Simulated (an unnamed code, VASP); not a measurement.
# Two plane-wave programs on MnS

```xyz
2
Lattice="0.0000 2.3967 2.3967 2.3967 0.0000 2.3967 2.3967 2.3967 0.0000" Properties=species:S:1:pos:R:3 pbc="T T T"
Mn    0.0000    0.0000    0.0000
S     2.3967    2.3967    2.3967
```

Alike in both runs: functional LDA; k mesh 14 × 14 × 14; occupations gaussian, width 0.1 eV; collinear spin.

The unnamed code relaxed the structure, and its values are those at the end. VASP's run is a single point on that final structure, the one shown.

|  | VASP | unnamed code |
| --- | --- | --- |
| version | VASP 6.6.1 | unnamed code |
| potentials or method | VASP PAW LDA potentials, release 64 (Mn_pv, S) | scalar-relativistic, plane waves, PAW |
| plane-wave cutoff (eV) | 520 | 420 |
| valence electrons in the cell | 19 | 21 |

The unnamed code gave:

| Property | Result |
| --- | --- |
| gap on the k mesh at the Fermi level (eV) | none |
| pressure (GPa) | 0.0 |
| net moment per atom (μB) | 1.77 |
| size of the moment on the site where the two differ most (μB) | 3.16 |

Task: Estimate VASP's values.

Result: gap on the k mesh at the Fermi level (eV): none; pressure (GPa): -1.2; net moment per atom (μB): 1.73; size of the moment on the site where the two differ most (μB): 3.21.

LDA's correlation is that of Perdew and Zunger in VASP and of Perdew and Wang (1992) in the unnamed code. Site moments also hang on the region over which each program counts them. A gap of «none» marks a metal or a gap that the smearing closes. VASP's potentials hold 19 valence electrons a cell and the unnamed code's 21, so a difference there can come from the potentials and not from the codes.

How long it took:

- unnamed code: 49 s of wall time on 1 thread of an Arm Neoverse V1, started by `dft run input.yaml --threads 1 --pin off --max-ram 2560MiB --backend cpu --events-out ev --progress --plain --runs-dir out`.

Each run was timed once on a host shared with other jobs, which can slow it. The unnamed code's time covers its whole relaxation, of 7 steps. The unnamed code was a development build.
